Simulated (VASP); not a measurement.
# CuCl (F-43m) in VASP: further runs

The runs below take CuCl through single point, with PBE.

Program: VASP 6.6.1. These are calculated values, not measurements. Logs are shortened: lines on timing, memory, paths and dates and some standing lists are left out, and cuts for length are marked.

## 1. The cell of the first run

The structure is cubic, space group F-43m (No. 216). Conventional cell: a = 5.465 Å, b = 5.465 Å, c = 5.465 Å, α = 90.00°, β = 90.00°, γ = 90.00°. Cu (site symmetry -43m) has 4 Cl at 2.37 Å within 3.1 Å. Within 3.1 Å of Cl (site symmetry -43m) lie 4 Cu at 2.37 Å.

## 2. Single point, PBE

Input file INCAR:

```
PREC = Accurate
ENCUT = 600
EDIFF = 1E-6
ISMEAR = 0
SIGMA = 0.01
LREAL = False
LASPH = True
NELM = 120
ALGO = Normal
ISIF = 2
LWAVE = False
LCHARG = False
GGA = PE
NBANDS = 16
GGA_COMPAT = False
```

Input file KPOINTS:

```
Automatic mesh
0
Gamma
  3 3 3
```

Input file POSCAR:

```
CuCl
1.0
    0.0000000000      2.7325623600      2.7325623600
    2.7325623600      0.0000000000      2.7325623600
    2.7325623600      2.7325623600      0.0000000000
Cu Cl
1 1
Direct
    0.0000000000      0.0000000000      0.0000000000
    0.2500000000      0.2500000000      0.2500000000
```

Potentials or basis: VASP PAW PBE potentials, release 64 (Cu, Cl).

Started as:

```
cat potpaw_PBE.64/Cu/POTCAR potpaw_PBE.64/Cl/POTCAR > POTCAR
mpirun -np 1 vasp_std > vasp.out
```

OUTCAR:

```text
PREC = Accurate
   ENCUT = 600
   EDIFF = 1E-6
   ISMEAR = 0
   LREAL = False
   LASPH = True
   NELM = 120
   ISIF = 2
   GGA = PE

 ion  position               nearest neighbor table
   1  0.000  0.000  0.000-   2 2.37   2 2.37   2 2.37   2 2.37
   2  0.250  0.250  0.250-   1 2.37   1 2.37   1 2.37   1 2.37

  LATTYP: Found a face centered cubic cell.
 ALAT       =     5.4651247200

  Lattice vectors:

 A1 = (   0.0000000000,   2.7325623600,   2.7325623600)
 A2 = (   2.7325623600,   0.0000000000,   2.7325623600)
 A3 = (   2.7325623600,   2.7325623600,   0.0000000000)

Analysis of symmetry for initial positions (statically):
=====================================================================
 Subroutine PRICEL returns:
 Original cell was already a primitive cell.

 Routine SETGRP: Setting up the symmetry group for a
 face centered cubic supercell.

 Subroutine GETGRP returns: Found 24 space group operations
 (whereof 24 operations were pure point group operations)
 out of a pool of 48 trial point group operations.

The static configuration has the point symmetry T_d .

Analysis of symmetry for dynamics (positions and initial velocities):
=====================================================================
 Subroutine PRICEL returns:
 Original cell was already a primitive cell.

 Routine SETGRP: Setting up the symmetry group for a
 face centered cubic supercell.

 Subroutine GETGRP returns: Found 24 space group operations
 (whereof 24 operations were pure point group operations)
 out of a pool of 48 trial point group operations.

The dynamic configuration has the point symmetry T_d .

 Subroutine INISYM returns: Found 24 space group operations
 (whereof 24 operations are pure point group operations),
 and found     1 'primitive' translations

----------------------------------------------------------------------------------------

                                     Primitive cell

  volume of cell :      40.8075

  direct lattice vectors                    reciprocal lattice vectors
     0.000000000  2.732562360  2.732562360    -0.182978441  0.182978441  0.182978441
     2.732562360  0.000000000  2.732562360     0.182978441 -0.182978441  0.182978441
     2.732562360  2.732562360  0.000000000     0.182978441  0.182978441 -0.182978441

  length of vectors
     3.864426750  3.864426750  3.864426750     0.316927956  0.316927956  0.316927956

  position of ions in fractional coordinates (direct lattice)
     0.000000000  0.000000000  0.000000000
     0.250000000  0.250000000  0.250000000

  ion indices of the primitive-cell ions
   primitive index   ion index
                 1           1
                 2           2

----------------------------------------------------------------------------------------

 KPOINTS: Automatic mesh

Automatic generation of k-mesh.
 Grid dimensions read from file:
 generate k-points for:    3    3    3

 Generating k-lattice:

  Cartesian coordinates                     Fractional coordinates (reciprocal lattice)
    -0.060992814  0.060992814  0.060992814     0.333333333  0.000000000  0.000000000
     0.060992814 -0.060992814  0.060992814     0.000000000  0.333333333  0.000000000
     0.060992814  0.060992814 -0.060992814     0.000000000  0.000000000  0.333333333

  Length of vectors
     0.105642652  0.105642652  0.105642652

  Shift w.r.t. Gamma in fractional coordinates (k-lattice)
     0.000000000  0.000000000  0.000000000

 Subroutine IBZKPT returns following result:
 ===========================================

 Found      4 irreducible k-points:

 Following reciprocal coordinates:
            Coordinates               Weight
  0.000000  0.000000  0.000000      1.000000
  0.333333  0.000000  0.000000      8.000000
  0.333333  0.333333  0.000000      6.000000
 -0.333333  0.333333  0.000000     12.000000
   k-points           NKPTS =      4   k-points in BZ     NKDIM =      4   number of bands    NBANDS=     16
   number of dos      NEDOS =    301   number of ions     NIONS =      2
   total plane-waves  NPLWV =  32768
   dimension x,y,z NGX =    32 NGY =   32 NGZ =   32
   dimension x,y,z NGXF=    64 NGYF=   64 NGZF=   64
   ions per type =               1   1
   NGX,Y,Z   is equivalent  to a cutoff of  13.77, 13.77, 13.77 a.u.
   NGXF,Y,Z  is equivalent  to a cutoff of  27.53, 27.53, 27.53 a.u.
 SYSTEM =  unknown system
   PREC   = accura    normal or accurate (medium, high low for compatibility)
   ISTART =      0    job   : 0-new  1-cont  2-samecut
   ICHARG =      2    charge: 1-file 2-atom 10-const
   ISPIN  =      1    spin polarized calculation?
   LNONCOLLINEAR =      F non collinear calculations
   LSORBIT =      F    spin-orbit coupling
   LASPH  =      T    aspherical Exc in radial PAW
   ENCUT  =  600.0 eV  44.10 Ry    6.64 a.u.   7.72  7.72  7.72*2*pi/ulx,y,z
   NELM   =    120;   NELMIN=  2; NELMDL= -5     # of ELM steps
   EDIFF  = 0.1E-05   stopping-criterion for ELM
   LREAL  =      F    real-space projection
   EDIFFG = 0.1E-04   stopping-criterion for IOM
   NSW    =      0    number of steps for IOM
   IBRION =     -1    ionic relax: 0-MD 1-quasi-New 2-CG
   NFREE  =      0    steps in history (QN), initial steepest desc. (CG)
   ISIF   =      2    stress and relaxation
   ISYM   =      2    0-nonsym 1-usesym 2-fastsym
   POTIM  = 0.5000    time-step for ionic-motion
   TEBEG  =    0.0;   TEEND  =   0.0 temperature during run
   PSTRESS=    0.0 pullay stress
   NELECT =      18.0000    total number of electrons
   NUPDOWN=      -1.0000    fix difference up-down
   EMIN   =  10.00;   EMAX   =-10.00  energy-range for DOS
   EFERMI =   0.00;   METHOD = LEGACY
   ISMEAR =     0;   SIGMA  =   0.01  broadening in eV -4-tet -1-fermi 0-gaus
   EFERMI_NEDOS =   21; number of points for ismear=-14 and -15
   IALGO  =     38    algorithm
   IMIX   =      4    mixing-type and parameters
     AMIX     =   0.40;   BMIX     =  1.00
     AMIX_MAG =   1.60;   BMIX_MAG =  1.00
  volume/ion in A,a.u.               =      20.40       137.69
  Fermi-wavevector in a.u.,A,eV,Ry     =   1.246194  2.354965 21.129834  1.552999
  Thomas-Fermi vector in A             =   2.380382
   LORBIT       =      0    0 simple, 1 ext, 2 COOP (PROOUT), +10 PAW based schemes
   GGA     = PE    functional components
   LHFCALC =     F    Hartree Fock is set to
   AEXX    =    0.0000 exact exchange contribution
   IVDW    =     0    specifies the selected vdW correction
   LEPSILON=     F    determine dielectric tensor
   LRPA    =     F    only Hartree local field effects (RPA)
 non-spin polarized calculation
 Gauss-broadening in eV      SIGMA  =   0.01
  energy-cutoff  :      600.00
  volume of cell :       40.81
 maximum number of plane-waves:      1363
   NGX = 15   NGY = 15   NGZ = 15

 number of electron      18.0000009 magnetization

 Free energy of the ion-electron system (eV)
  ---------------------------------------------------
  ext. energy  EPLUGINS =         0.00000000
  ---------------------------------------------------
  free energy    TOTEN  =        -6.27149202 eV

  energy without entropy =       -6.27149202  energy(sigma->0) =       -6.27149202

 E-fermi :   3.7645     XC(G=0):  -9.2483

 val. band max:        3.6381564172   @ k =   0.0000   0.0000   0.0000
 cond. band min:       4.1208864923   @ k =   0.0000   0.0000   0.0000
 fundamental gap:      0.4827300752
 Fermi energy:         3.7644737006

 k-point     1 :       0.0000    0.0000    0.0000
  band No.  band energies     occupation
      1     -13.2296      2.00000
      2      -1.1637      2.00000
      3      -1.1637      2.00000
      4      -1.1637      2.00000
      5       2.2414      2.00000
      6       2.2414      2.00000
[... 8 lines left out ...]
     15      15.3056      0.00000
     16      16.1483      0.00000

 k-point     2 :       0.3333    0.0000    0.0000
  band No.  band energies     occupation
      1     -12.9236      2.00000
      2      -2.4602      2.00000
      3      -1.1538      2.00000
      4      -1.1538      2.00000
      5       2.2571      2.00000
      6       2.2571      2.00000
[... 8 lines left out ...]
     15      15.0500      0.00000
     16      15.4583      0.00000

 k-point     3 :       0.3333    0.3333    0.0000
  band No.  band energies     occupation
      1     -12.8244      2.00000
      2      -2.4717      2.00000
      3      -1.2698      2.00000
      4      -1.2698      2.00000
      5       2.0406      2.00000
      6       2.3729      2.00000
[... 8 lines left out ...]
     15      16.1529      0.00000
     16      19.7312      0.00000

 k-point     4 :      -0.3333    0.3333    0.0000
  band No.  band energies     occupation
      1     -12.7126      2.00000
      2      -2.3225      2.00000
      3      -1.9874      2.00000
      4      -1.2044      2.00000
      5       2.0554      2.00000
      6       2.2635      2.00000
[... 8 lines left out ...]
     15      15.2993      0.00000
     16      18.9187      0.00000

------------------------ aborting loop because EDIFF is reached ----------------------------------------

  FORCE on cell =-STRESS in cart. coord.  units (eV):
  Direction    XX          YY          ZZ          XY          YZ          ZX
  --------------------------------------------------------------------------------------
  -------------------------------------------------------------------------------------
  Total       -0.0827425     -0.0827425     -0.0827425      0.0000000     -0.0000000      0.0000000
  in kB       -3.2486220     -3.2486220     -3.2486220      0.0000000     -0.0000000      0.0000000
  external PRESSURE =      -3.2486220 kB  Pullay stress =       0.0000000 kB

 VOLUME and BASIS-vectors are now :
 -----------------------------------------------------------------------------
  energy-cutoff  :      600.00
  volume of cell :       40.81
      direct lattice vectors                 reciprocal lattice vectors
     0.000000000  2.732562360  2.732562360    -0.182978441  0.182978441  0.182978441
     2.732562360  0.000000000  2.732562360     0.182978441 -0.182978441  0.182978441
     2.732562360  2.732562360  0.000000000     0.182978441  0.182978441 -0.182978441

 POSITION                                       TOTAL-FORCE (eV/Angst)
 -----------------------------------------------------------------------------------
      0.00000      0.00000      0.00000        -0.000000      0.000000     -0.000000
      1.36628      1.36628      1.36628         0.000000     -0.000000      0.000000
 -----------------------------------------------------------------------------------
    total drift:                                0.000001      0.000001      0.000001

  FREE ENERGIE OF THE ION-ELECTRON SYSTEM (eV)
  ---------------------------------------------------
  free  energy   TOTEN  =        -6.2714920228 eV

  energy  without entropy=       -6.2714920228  energy(sigma->0) =       -6.27149202
```

Wall time 4.5 s (1 thread of Intel Xeon 6975P-C, shared host); peak memory 0.17 GiB.

What came out:

| Quantity | Value |
| --- | --- |
| Free energy | -6.2715 eV |
| Pressure | -0.3 GPa |
| Band gap on the k mesh | 0.48 eV, direct |

Levels at points of the mesh, in eV from the valence-band top:
```
           k point  band 6  band 7  band 8  band 9  band 10  band 11  band 12  band 13
(0.00, 0.00, 0.00)   -1.40    0.00    0.00    0.00     0.48     6.74     6.74     6.74
```

Caveat: the k points lie up to 0.66 Å⁻¹ apart. PBE gaps usually lie below the measured ones, often by a third to a half.

## 3. Single point, PBE

Input file INCAR:

```
SYSTEM = CuCl
PREC = Accurate
ENCUT = 600
EDIFF = 1E-6
ISMEAR = 0
SIGMA = 0.01
LREAL = .FALSE.
LASPH = .TRUE.
NELM = 120
ALGO = Normal
ISIF = 2
LWAVE = .FALSE.
LCHARG = .FALSE.
GGA = PE
NBANDS = 16
GGA_COMPAT = .FALSE.
```

Input file KPOINTS:

```
Automatic mesh
0
G
  3 3 3
  0 0 0
```

POSCAR is that of step 2.

Potentials or basis: VASP PAW PBE potentials, release 64 (Cu, Cl).

Started as:

```
cat potpaw_PBE.64/Cu/POTCAR potpaw_PBE.64/Cl/POTCAR > POTCAR
mpirun -np 1 vasp_std > vasp.out
```

OUTCAR:

```text
SYSTEM = CuCl
   PREC = Accurate
   ENCUT = 600
   EDIFF = 1E-6
   ISMEAR = 0
   LREAL = .FALSE.
   LASPH = .TRUE.
   NELM = 120
   ISIF = 2
   GGA = PE

 ion  position               nearest neighbor table
   1  0.000  0.000  0.000-   2 2.37   2 2.37   2 2.37   2 2.37
   2  0.250  0.250  0.250-   1 2.37   1 2.37   1 2.37   1 2.37

  LATTYP: Found a face centered cubic cell.
 ALAT       =     5.4651247200

  Lattice vectors:

 A1 = (   0.0000000000,   2.7325623600,   2.7325623600)
 A2 = (   2.7325623600,   0.0000000000,   2.7325623600)
 A3 = (   2.7325623600,   2.7325623600,   0.0000000000)

Analysis of symmetry for initial positions (statically):
=====================================================================
 Subroutine PRICEL returns:
 Original cell was already a primitive cell.

 Routine SETGRP: Setting up the symmetry group for a
 face centered cubic supercell.

 Subroutine GETGRP returns: Found 24 space group operations
 (whereof 24 operations were pure point group operations)
 out of a pool of 48 trial point group operations.

The static configuration has the point symmetry T_d .

Analysis of symmetry for dynamics (positions and initial velocities):
=====================================================================
 Subroutine PRICEL returns:
 Original cell was already a primitive cell.

 Routine SETGRP: Setting up the symmetry group for a
 face centered cubic supercell.

 Subroutine GETGRP returns: Found 24 space group operations
 (whereof 24 operations were pure point group operations)
 out of a pool of 48 trial point group operations.

The dynamic configuration has the point symmetry T_d .

 Subroutine INISYM returns: Found 24 space group operations
 (whereof 24 operations are pure point group operations),
 and found     1 'primitive' translations

----------------------------------------------------------------------------------------

[... 89 lines left out ...]
   IMIX   =      4    mixing-type and parameters
     AMIX     =   0.40;   BMIX     =  1.00
     AMIX_MAG =   1.60;   BMIX_MAG =  1.00
  volume/ion in A,a.u.               =      20.40       137.69
  Fermi-wavevector in a.u.,A,eV,Ry     =   1.246194  2.354965 21.129834  1.552999
  Thomas-Fermi vector in A             =   2.380382
   LORBIT       =      0    0 simple, 1 ext, 2 COOP (PROOUT), +10 PAW based schemes
   GGA     = PE    functional components
   LHFCALC =     F    Hartree Fock is set to
   AEXX    =    0.0000 exact exchange contribution
   IVDW    =     0    specifies the selected vdW correction
   LEPSILON=     F    determine dielectric tensor
   LRPA    =     F    only Hartree local field effects (RPA)
 non-spin polarized calculation
 Gauss-broadening in eV      SIGMA  =   0.01
  energy-cutoff  :      600.00
  volume of cell :       40.81
 maximum number of plane-waves:      1363
   NGX = 15   NGY = 15   NGZ = 15

 number of electron      18.0000009 magnetization

 Free energy of the ion-electron system (eV)
  ---------------------------------------------------
  ext. energy  EPLUGINS =         0.00000000
  ---------------------------------------------------
  free energy    TOTEN  =        -6.27149202 eV

  energy without entropy =       -6.27149202  energy(sigma->0) =       -6.27149202

 E-fermi :   3.7645     XC(G=0):  -9.2483

 val. band max:        3.6381564172   @ k =   0.0000   0.0000   0.0000
 cond. band min:       4.1208864923   @ k =   0.0000   0.0000   0.0000
 fundamental gap:      0.4827300752
 Fermi energy:         3.7644737006

 k-point     1 :       0.0000    0.0000    0.0000
  band No.  band energies     occupation
      1     -13.2296      2.00000
      2      -1.1637      2.00000
      3      -1.1637      2.00000
      4      -1.1637      2.00000
      5       2.2414      2.00000
      6       2.2414      2.00000
[... 53 lines left out ...]
      3      -1.9874      2.00000
      4      -1.2044      2.00000
      5       2.0554      2.00000
      6       2.2635      2.00000
[... 8 lines left out ...]
     15      15.2993      0.00000
     16      18.9187      0.00000

------------------------ aborting loop because EDIFF is reached ----------------------------------------

  FORCE on cell =-STRESS in cart. coord.  units (eV):
  Direction    XX          YY          ZZ          XY          YZ          ZX
  --------------------------------------------------------------------------------------
  -------------------------------------------------------------------------------------
  Total       -0.0827425     -0.0827425     -0.0827425      0.0000000     -0.0000000      0.0000000
  in kB       -3.2486220     -3.2486220     -3.2486220      0.0000000     -0.0000000      0.0000000
  external PRESSURE =      -3.2486220 kB  Pullay stress =       0.0000000 kB

 VOLUME and BASIS-vectors are now :
 -----------------------------------------------------------------------------
  energy-cutoff  :      600.00
  volume of cell :       40.81
      direct lattice vectors                 reciprocal lattice vectors
     0.000000000  2.732562360  2.732562360    -0.182978441  0.182978441  0.182978441
     2.732562360  0.000000000  2.732562360     0.182978441 -0.182978441  0.182978441
     2.732562360  2.732562360  0.000000000     0.182978441  0.182978441 -0.182978441

 POSITION                                       TOTAL-FORCE (eV/Angst)
 -----------------------------------------------------------------------------------
      0.00000      0.00000      0.00000        -0.000000      0.000000     -0.000000
      1.36628      1.36628      1.36628         0.000000     -0.000000      0.000000
 -----------------------------------------------------------------------------------
    total drift:                                0.000001      0.000001      0.000001

  FREE ENERGIE OF THE ION-ELECTRON SYSTEM (eV)
  ---------------------------------------------------
  free  energy   TOTEN  =        -6.2714920228 eV

  energy  without entropy=       -6.2714920228  energy(sigma->0) =       -6.27149202
```

OSZICAR:

```text
N       E                     dE             d eps       ncg     rms          rms(c)
DAV:   1     0.118290461564E+03    0.11829E+03   -0.95332E+03   128   0.149E+03
DAV:   2     0.300014462467E+01   -0.11529E+03   -0.10545E+03   144   0.271E+02
DAV:   3    -0.625100336625E+01   -0.92511E+01   -0.91481E+01   160   0.784E+01
DAV:   4    -0.648225933387E+01   -0.23126E+00   -0.23102E+00   160   0.121E+01
DAV:   5    -0.649148540964E+01   -0.92261E-02   -0.92220E-02   184   0.261E+00    0.601E+00
DAV:   6    -0.639863135418E+01    0.92854E-01   -0.19261E+00   144   0.347E+01    0.295E+00
DAV:   7    -0.627058663490E+01    0.12804E+00   -0.59551E-01   128   0.213E+01    0.150E+00
DAV:   8    -0.627094294985E+01   -0.35631E-03   -0.20842E-02   184   0.131E+00    0.769E-01
DAV:   9    -0.627128577321E+01   -0.34282E-03   -0.34257E-03   176   0.145E+00    0.591E-02
DAV:  10    -0.627142538763E+01   -0.13961E-03   -0.44272E-04   192   0.437E-01    0.282E-02
DAV:  11    -0.627149179003E+01   -0.66402E-04   -0.10177E-04   128   0.110E-01    0.179E-02
DAV:  12    -0.627149209995E+01   -0.30992E-06   -0.18287E-05   192   0.678E-02    0.420E-03
DAV:  13    -0.627149202275E+01    0.77200E-07   -0.54480E-07   112   0.113E-02
   1 F= -.62714920E+01 E0= -.62714920E+01  d E =-.316814E-72
```

stdout:

```text
POSCAR found type information on POSCAR CuCl
 POSCAR found :  2 types and       2 ions
 scaLAPACK will be used
 LDA part: xc-table for (Slater+PW92), standard interpolation
 POSCAR, INCAR and KPOINTS ok, starting setup
 FFT: planning ... GRIDC
 FFT: planning ... GRID_SOFT
 FFT: planning ... GRID
 WAVECAR not read
 entering main loop
```

It took 5.2 s on 1 thread of Intel Xeon 6975P-C, shared host; peak memory 0.17 GiB.

What came out:

* Free energy: -6.2715 eV
* Pressure: -0.3 GPa
* Band gap on the k mesh: 0.48 eV, direct

Caveat: the k points lie up to 0.66 Å⁻¹ apart. As with any semilocal functional, this PBE gap is likely too small.

[end of part 1 of 2]
